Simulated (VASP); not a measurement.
# Ru in VASP: single point with PBE

Aim: the single point of Ru with PBE.

All numbers are computed with VASP 6.6.1; they aren't measurements. Logs are shortened: lines on timing, memory, paths and dates and some standing lists are left out, and cuts for length are marked.

### 1 The cell of the first run

The cell holds a slab with vacuum, 4 atoms: a = 2.720 Å, b = 2.720 Å, c = 27.554 Å, α = 90.00°, β = 90.00°, γ = 120.00°.

### 2 Single point, PBE

INCAR reads:

```
  PREC = Accurate
  ENCUT = 400
  EDIFF = 1E-6
  ISMEAR = 1
  SIGMA = 0.1
  LREAL = F
  LASPH = T
  NELM = 120
  ALGO = Normal
  ISIF = 2
  LWAVE = F
  LCHARG = F
  LDIPOL = T
  IDIPOL = 3
  DIPOL = 0.5 0.5 0.332
  GGA = PE
  NBANDS = 36
  GGA_COMPAT = F
  NELMDL = -8
```

KPOINTS reads:

```
Automatic mesh
0
Gamma
  21 21 1
```

POSCAR reads:

```
Ru
1.0
    2.7197522554      0.0000000000      0.0000000000
   -1.3598761277      2.3553745452      0.0000000000
    0.0000000000      0.0000000000     27.5536406592
Ru
4
Direct
    0.3333333333      0.6666666667      0.2177570679
    0.6666666667      0.3333333333      0.2928204934
    0.3333333333      0.6666666667      0.3708429847
    0.6666666667      0.3333333333      0.4485695671
```

Potentials or basis: VASP PAW PBE potentials, release 64 (Ru_pv).

Command:

```bash
> cat potpaw_PBE.64/Ru_pv/POTCAR > POTCAR
> mpirun -np 1 vasp_std > vasp.out
```

OUTCAR:

```text
PREC = Accurate
   ENCUT = 400
   EDIFF = 1E-6
   ISMEAR = 1
   LREAL = F
   LASPH = T
   NELM = 120
   ISIF = 2
   GGA = PE
   NELMDL = -8

 ion  position               nearest neighbor table
   1  0.333  0.667  0.218-   2 2.60   2 2.60   2 2.60
   2  0.667  0.333  0.293-   1 2.60   1 2.60   1 2.60   3 2.66   3 2.66   3 2.66
   3  0.333  0.667  0.371-   4 2.66   4 2.66   4 2.66   2 2.66   2 2.66   2 2.66
   4  0.667  0.333  0.449-   3 2.66   3 2.66   3 2.66

  LATTYP: Found a hexagonal cell.
 ALAT       =     2.7197522554
 C/A-ratio  =    10.1309377001

  Lattice vectors:

 A1 = (   2.7197522554,   0.0000000000,   0.0000000000)
 A2 = (  -1.3598761277,   2.3553745452,   0.0000000000)
 A3 = (   0.0000000000,   0.0000000000,  27.5536406592)

Analysis of symmetry for initial positions (statically):
=====================================================================
 Subroutine PRICEL returns:
 Original cell was already a primitive cell.

 Routine SETGRP: Setting up the symmetry group for a
 hexagonal supercell.

 Subroutine GETGRP returns: Found  6 space group operations
 (whereof  6 operations were pure point group operations)
 out of a pool of 24 trial point group operations.

The static configuration has the point symmetry C_3v.

Analysis of symmetry for dynamics (positions and initial velocities):
=====================================================================
 Subroutine PRICEL returns:
 Original cell was already a primitive cell.

 Routine SETGRP: Setting up the symmetry group for a
 hexagonal supercell.

 Subroutine GETGRP returns: Found  6 space group operations
 (whereof  6 operations were pure point group operations)
 out of a pool of 24 trial point group operations.

The dynamic configuration has the point symmetry C_3v.

 Subroutine INISYM returns: Found  6 space group operations
 (whereof  6 operations are pure point group operations),
 and found     1 'primitive' translations

----------------------------------------------------------------------------------------

                                     Primitive cell

  volume of cell :     176.5096

  direct lattice vectors                    reciprocal lattice vectors
     2.719752255  0.000000000  0.000000000     0.367680548  0.212280463  0.000000000
    -1.359876128  2.355374545  0.000000000     0.000000000  0.424560927  0.000000000
     0.000000000  0.000000000 27.553640659     0.000000000  0.000000000  0.036292845

  length of vectors
     2.719752255  2.719752255 27.553640659     0.424560927  0.424560927  0.036292845

  position of ions in fractional coordinates (direct lattice)
     0.333333333  0.666666667  0.217757068
     0.666666667  0.333333333  0.292820493
     0.333333333  0.666666667  0.370842985
     0.666666667  0.333333333  0.448569567

  ion indices of the primitive-cell ions
   primitive index   ion index
                 1           1
                 2           2
                 3           3
                 4           4

----------------------------------------------------------------------------------------

 KPOINTS: Automatic mesh

Automatic generation of k-mesh.
 Grid dimensions read from file:
 generate k-points for:   21   21    1

 Generating k-lattice:

  Cartesian coordinates                     Fractional coordinates (reciprocal lattice)
     0.017508598  0.010108593  0.000000000     0.047619048  0.000000000  0.000000000
     0.000000000  0.020217187  0.000000000     0.000000000  0.047619048  0.000000000
     0.000000000  0.000000000  0.036292845     0.000000000  0.000000000  1.000000000

  Length of vectors
     0.020217187  0.020217187  0.036292845

  Shift w.r.t. Gamma in fractional coordinates (k-lattice)
     0.000000000  0.000000000  0.000000000

 Subroutine IBZKPT returns following result:
 ===========================================

 Found     48 irreducible k-points:

 Following reciprocal coordinates:
            Coordinates               Weight
  0.000000  0.000000  0.000000      1.000000
  0.047619 -0.000000  0.000000      6.000000
  0.095238  0.000000  0.000000      6.000000
  0.142857  0.000000  0.000000      6.000000
  0.190476  0.000000  0.000000      6.000000
  0.238095 -0.000000  0.000000      6.000000
[... 16 lines left out ...]
  0.142857  0.095238  0.000000     12.000000
  0.190476  0.095238  0.000000     12.000000
 [... further k-points ...]
   k-points           NKPTS =     48   k-points in BZ     NKDIM =     48   number of bands    NBANDS=     36
   number of dos      NEDOS =    301   number of ions     NIONS =      4
   total plane-waves  NPLWV =  58320
   dimension x,y,z NGX =    18 NGY =   18 NGZ =  180
   dimension x,y,z NGXF=    36 NGYF=   36 NGZF=  360
   ions per type =               4
   NGX,Y,Z   is equivalent  to a cutoff of  11.00, 11.00, 10.86 a.u.
   NGXF,Y,Z  is equivalent  to a cutoff of  22.01, 22.01, 21.72 a.u.
 SYSTEM =  unknown system
   PREC   = accura    normal or accurate (medium, high low for compatibility)
   ISTART =      0    job   : 0-new  1-cont  2-samecut
   ICHARG =      2    charge: 1-file 2-atom 10-const
   ISPIN  =      1    spin polarized calculation?
   LNONCOLLINEAR =      F non collinear calculations
   LSORBIT =      F    spin-orbit coupling
   LASPH  =      T    aspherical Exc in radial PAW
   ENCUT  =  400.0 eV  29.40 Ry    5.42 a.u.   4.44  4.44 44.93*2*pi/ulx,y,z
   NELM   =    120;   NELMIN=  2; NELMDL= -8     # of ELM steps
   EDIFF  = 0.1E-05   stopping-criterion for ELM
   LREAL  =      F    real-space projection
   EDIFFG = 0.1E-04   stopping-criterion for IOM
   NSW    =      0    number of steps for IOM
   IBRION =     -1    ionic relax: 0-MD 1-quasi-New 2-CG
   NFREE  =      0    steps in history (QN), initial steepest desc. (CG)
   ISIF   =      2    stress and relaxation
   ISYM   =      2    0-nonsym 1-usesym 2-fastsym
   POTIM  = 0.5000    time-step for ionic-motion
   TEBEG  =    0.0;   TEEND  =   0.0 temperature during run
   PSTRESS=    0.0 pullay stress
   NELECT =      56.0000    total number of electrons
   NUPDOWN=      -1.0000    fix difference up-down
   EMIN   =  10.00;   EMAX   =-10.00  energy-range for DOS
   EFERMI =   0.00;   METHOD = LEGACY
   ISMEAR =     1;   SIGMA  =   0.10  broadening in eV -4-tet -1-fermi 0-gaus
   EFERMI_NEDOS =   21; number of points for ismear=-14 and -15
   IALGO  =     38    algorithm
   IMIX   =      4    mixing-type and parameters
     AMIX     =   0.40;   BMIX     =  1.00
     AMIX_MAG =   1.60;   BMIX_MAG =  1.00
  volume/ion in A,a.u.               =      44.13       297.79
  Fermi-wavevector in a.u.,A,eV,Ry     =   1.116558  2.109989 16.962416  1.246702
  Thomas-Fermi vector in A             =   2.253173
   LORBIT       =      0    0 simple, 1 ext, 2 COOP (PROOUT), +10 PAW based schemes
   GGA     = PE    functional components
   LHFCALC =     F    Hartree Fock is set to
   AEXX    =    0.0000 exact exchange contribution
   IVDW    =     0    specifies the selected vdW correction
   LEPSILON=     F    determine dielectric tensor
   LRPA    =     F    only Hartree local field effects (RPA)
 non-spin polarized calculation
 Methfessel and Paxton  Order N= 1 SIGMA  =   0.10
  energy-cutoff  :      400.00
  volume of cell :      176.51
 maximum number of plane-waves:      3287
 NGX is ok and might be reduce to    18

 dipolmoment           0.000000      0.000000     -0.000608 electrons x Angstroem

 number of electron      55.9999943 magnetization

 dipolmoment           0.000000      0.000000      0.001570 electrons x Angstroem

 Free energy of the ion-electron system (eV)
  ---------------------------------------------------
  ext. energy  EPLUGINS =         0.00000000
  ---------------------------------------------------
  free energy    TOTEN  =       -34.78701384 eV

  energy without entropy =      -34.78673983  energy(sigma->0) =      -34.78692251

 E-fermi :   0.4934     XC(G=0):  -5.1369

 val. band max:        0.4916424445   @ k =   0.2857   0.0952   0.0000
 cond. band min:       0.5001922066   @ k =   0.1905   0.0000   0.0000
 fundamental gap:      0.0085497621
 Fermi energy:         0.4934486995

 k-point     1 :       0.0000    0.0000    0.0000
  band No.  band energies     occupation
      1     -43.1009      2.00000
      2     -42.6647      2.00000
      3     -42.3337      2.00000
      4     -42.3337      2.00000
      5     -42.2262      2.00000
      6     -42.2262      2.00000
[... 28 lines left out ...]
     35       1.6543     -0.00000
     36       1.6543     -0.00000

 k-point     2 :       0.0476   -0.0000    0.0000
  band No.  band energies     occupation
      1     -43.0953      2.00000
      2     -42.6656      2.00000
      3     -42.3474      2.00000
      4     -42.3383      2.00000
      5     -42.2520      2.00000
      6     -42.2295      2.00000
[... 28 lines left out ...]
     35       1.6771     -0.00000
     36       1.7598     -0.00000

 k-point     3 :       0.0952    0.0000    0.0000
  band No.  band energies     occupation
      1     -43.0789      2.00000
      2     -42.6705      2.00000
      3     -42.3862      2.00000
      4     -42.3515      2.00000
      5     -42.3099      2.00000
      6     -42.2394      2.00000
[... 28 lines left out ...]
     35       1.7370     -0.00000
     36       2.3067     -0.00000

 k-point     4 :       0.1429    0.0000    0.0000
  band No.  band energies     occupation
      1     -43.0532      2.00000
      2     -42.6859      2.00000
      3     -42.4434      2.00000
      4     -42.3822      2.00000
      5     -42.3721      2.00000
      6     -42.2548      2.00000
[... 28 lines left out ...]
     35       1.8155     -0.00000
     36       2.9073      0.00000

 k-point     5 :       0.1905    0.0000    0.0000
  band No.  band energies     occupation
      1     -43.0213      2.00000
      2     -42.7232      2.00000
      3     -42.5159      2.00000
      4     -42.4499      2.00000
      5     -42.3980      2.00000
      6     -42.2746      2.00000
[... 655 lines left out ...]
 k-point    22 :       0.0952    0.0952    0.0000
  band No.  band energies     occupation
      1     -43.0389      2.00000
      2     -42.6979      2.00000
      3     -42.4730      2.00000
      4     -42.4195      2.00000
      5     -42.3777      2.00000
      6     -42.2721      2.00000
[... 28 lines left out ...]
     35       1.8412     -0.00000
     36       3.2029      0.00000

 k-point    23 :       0.1429    0.0952    0.0000
  band No.  band energies     occupation
      1     -43.0085      2.00000
      2     -42.7371      2.00000
      3     -42.5462      2.00000
      4     -42.4625      2.00000
      5     -42.4107      2.00000
      6     -42.2988      2.00000
[... 28 lines left out ...]
     35       1.9238     -0.00000
     36       3.7713      0.00000

 k-point    24 :       0.1905    0.0952    0.0000
  band No.  band energies     occupation
      1     -42.9770      2.00000
      2     -42.7983      2.00000
      3     -42.6269      2.00000
      4     -42.4967      2.00000
      5     -42.4461      2.00000
      6     -42.3287      2.00000
[... 28 lines left out ...]
     35       2.2473     -0.00000
     36       4.3718      0.00000

 [... further k-points ...]

------------------------ aborting loop because EDIFF is reached ----------------------------------------

 vacuum level on the upper side and lower side of the slab       (xc-potential included)        -0.138        -0.175

  FORCE on cell =-STRESS in cart. coord.  units (eV):
  Direction    XX          YY          ZZ          XY          YZ          ZX
  --------------------------------------------------------------------------------------
  -------------------------------------------------------------------------------------
  Total       -3.4871160     -3.4871160     -1.5971384      0.0000000      0.0000000      0.0000000
  in kB      -31.6525468    -31.6525468    -14.4972234      0.0000000      0.0000000      0.0000000
  external PRESSURE =     -25.9341057 kB  Pullay stress =       0.0000000 kB

 VOLUME and BASIS-vectors are now :
 -----------------------------------------------------------------------------
  energy-cutoff  :      400.00
  volume of cell :      176.51
      direct lattice vectors                 reciprocal lattice vectors
     2.719752255  0.000000000  0.000000000     0.367680548  0.212280463  0.000000000
    -1.359876128  2.355374545  0.000000000     0.000000000  0.424560927  0.000000000
     0.000000000  0.000000000 27.553640659     0.000000000  0.000000000  0.036292845

 POSITION                                       TOTAL-FORCE (eV/Angst)
 -----------------------------------------------------------------------------------
     -0.00000      1.57025      6.00000         0.000000      0.000000     -0.057994
      1.35988      0.78512      8.06827        -0.000000     -0.000000      0.109367
     -0.00000      1.57025     10.21807        -0.000000      0.000000      0.525311
      1.35988      0.78512     12.35972        -0.000000      0.000000     -0.576684
 -----------------------------------------------------------------------------------
    total drift:                                0.000000      0.000000     -0.001283

  FREE ENERGIE OF THE ION-ELECTRON SYSTEM (eV)
  ---------------------------------------------------
  free  energy   TOTEN  =       -34.7870138414 eV

  energy  without entropy=      -34.7867398345  energy(sigma->0) =      -34.78692251

 vacuum level on the upper side and lower side of the slab         5.416         5.375
```

It took 6.4 min on 1 thread of Intel Xeon (Emerald Rapids), shared host; peak memory 0.32 GiB.

Results:

```yaml
Free_energy: -34.7870 eV
Largest_force: 0.577 eV/Å
Band_gap_on_the_k_mesh: zero (bands 28 and 29 overlap by 2.31 eV)
```

Forces on the atoms (eV/Å):
```
Ru   0.000  0.000 -0.058
Ru   0.000  0.000  0.109
Ru   0.000  0.000  0.525
Ru   0.000  0.000 -0.577
```

Levels at points of the mesh, in eV from the Fermi level:
```csv
k point,band 26,band 27,band 28,band 29,band 30,band 31
"(0.00, 0.00, 0.00)",-1.94,-1.70,-0.84,-0.84,0.14,0.14
```
